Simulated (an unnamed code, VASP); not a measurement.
## Two plane-wave programs on HfO2

Contents of POSCAR:

```
HfO2
1.0
    0.0000000000      2.5291823194      2.3943769017
    2.5291823194      0.0000000000      2.3943769017
    2.5291823194      2.5291823194      0.0000000000
Hf O
1 2
Direct
    0.0000000000      0.0000000000      0.0000000000
    0.2500000000      0.2500000000      0.2500000000
    0.7500000000      0.7500000000      0.7500000000
```

The input INCAR.step1:

```
ALGO = Normal ; EDIFF = 1E-5
ENCUT = 520 ; GGA = PE
ISIF = 2 ; ISMEAR = 0
KPAR = 4 ; LASPH = T
LCHARG = F ; LREAL = F
LWAVE = T ; NBANDS = 18
NELM = 80 ; PREC = Accurate
SIGMA = 0.01
```

INCAR.step2

```
ALGO = Normal ; EDIFF = 1E-6
ENCUT = 520 ; GGA = PE
HFSCREEN = 0.2079 ; ISIF = 2
ISMEAR = 0 ; ISTART = 1
KPAR = 4 ; LASPH = T
LCHARG = F ; LHFCALC = T
LREAL = F ; LWAVE = F
NBANDS = 18 ; NELM = 80
PREC = Accurate ; PRECFOCK = Normal
SIGMA = 0.01
```

The input KPOINTS:

```
k-points
0
Gamma
  6 6 6
```

Input for the unnamed code:

```yaml
crystal:
  lattice:
    - [0.0, 2.5291823194, 2.3943769017]
    - [2.5291823194, 0.0, 2.3943769017]
    - [2.5291823194, 2.5291823194, 0.0]
  atoms:
    - { symbol: Hf, position: [0.0, 0.0, 0.0] }
    - { symbol: O, position: [0.25, 0.25, 0.25] }
    - { symbol: O, position: [0.75, 0.75, 0.75] }
kpoints:
  mp_grid: { grid: [6, 6, 6] }
  band_path:
    path:
      - [0.0, 0.0, 0.0]
      - [0.5, 0.0, 0.5]
      - [0.625, 0.25, 0.625]
      - [0.375, 0.375, 0.75]
      - [0.5, 0.5, 0.5]
      - [0.5, 0.25, 0.75]
    npoints: 1
hamiltonian:
  xc: hse06
scf:
  occupations: { method: fixed }
  n_extra_bands: 4
output:
  forces: true
  stress: true
  eigenvalues: true
```

Change from the starting cell: uniaxial_z strain -5.3%.

Alike in both runs: task single point; functional HSE06; k mesh 6 × 6 × 6; no spin polarisation.

|  | VASP | unnamed code |
| --- | --- | --- |
| version | VASP 6.6.1 | unnamed code |
| potentials or method | VASP PAW PBE potentials, release 64 (Hf_pv, O) | plane waves, PAW |
| plane-wave cutoff (eV) | 520 | 420 |
| occupations | gaussian, width 0.01 eV | fixed |
| valence electrons in the cell | 22 | 38 |

The unnamed code gave:

```
gap on the k mesh at the Fermi level (eV)                     : 4.90
pressure (GPa)                                                : 16.3
traceless stress, the component that is largest in VASP (GPa) : 19.22
```

Task: Estimate VASP's values.

Result: gap on the k mesh at the Fermi level (eV): 4.82; pressure (GPa): 10.7; traceless stress, the component that is largest in VASP (GPa): 19.60.

One of these differences is far larger than is usual between the two programs; its cause wasn't traced. VASP's potentials hold 22 valence electrons a cell and the unnamed code's 38, so a difference there can come from the potentials and not from the codes. The unnamed code's warnings: stress exchange threshold loose, stress scf threshold loose.

Spin-orbit coupling is off throughout.
